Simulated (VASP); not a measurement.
Wanted: the native input for a VASP 6.6.1 run.

| Item | Value |
| --- | --- |
| Task | relaxation of cell and atoms |
| Functional | PBEsol |
| Potentials or basis | VASP PAW PBE potentials, release 64 (Bi_d) |
| Cutoff | 500 eV |
| k mesh | 16 × 16 × 16 |
| Occupations | gaussian, width 0.1 eV |
| Spin | no spin polarisation |
| Target pressure | 20.2 GPa |
| Dipole correction | no |
| Further INCAR settings | ALGO = Normal; EDIFF = 1e-07; IBRION = 2; EDIFFG = -0.002; NSW = 100; ISIF = 3 |

The structure of Bi lies in POSCAR:

```
Bi
1.0
   -1.8268026886      1.8268026886      1.8268026886
    1.8268026886     -1.8268026886      1.8268026886
    1.8268026886      1.8268026886     -1.8268026886
Bi
1
Direct
    0.0000000000      0.0000000000      0.0000000000
```

This isn't the form of Bi at room conditions, which is rhombohedral.

One way to write it, as run:

INCAR

```
SYSTEM = Bi
PREC = Accurate
ENCUT = 500
EDIFF = 1E-7
ISMEAR = 0
SIGMA = 0.1
LREAL = .FALSE.
LASPH = .TRUE.
NELM = 120
ALGO = Normal
ISIF = 3
LWAVE = .FALSE.
LCHARG = .FALSE.
GGA = PS
IBRION = 2
NSW = 100
EDIFFG = -0.002
PSTRESS = 202.0
GGA_COMPAT = .FALSE.
NELMIN = 4
```

KPOINTS

```
regular mesh
0
G
  16 16 16
  0 0 0
```

Potentials or basis: VASP PAW PBE potentials, release 64 (Bi_d).

Run with:

```sh
$ cat potpaw_PBE.64/Bi_d/POTCAR > POTCAR
$ mpirun -np 1 vasp_std > vasp.out
```

It gave:

```yaml
Relaxed_volume: 24.41 Å³/atom
Relaxed_cell: a = 3.165 Å, b = 3.165 Å, c = 3.165 Å, α = 109.47°, β = 109.47°, γ = 109.47°
Space_group_after_relaxing_to_0.1_Å: Im-3m (No. 229)
Energy_change_on_relaxing_the_run_minimises_the_enthalpy: -3.4 meV/atom
Ionic_steps: 3
Pressure_after_relaxing: 20.2 GPa
Band_gap_on_the_k_mesh: zero (an odd number of electrons rules out a gap without spin polarisation)
```

Caveat: the cell is relaxed towards a set pressure, so the run minimises the enthalpy, not the energy; the PAW data sets were made with another functional, which shifts forces and pressure a little; spin-orbit coupling is left out, which moves the levels of the heavy elements.

Run time: 25 s on 1 thread of Intel Xeon 8481C (shared host), peak memory 0.17 GiB.
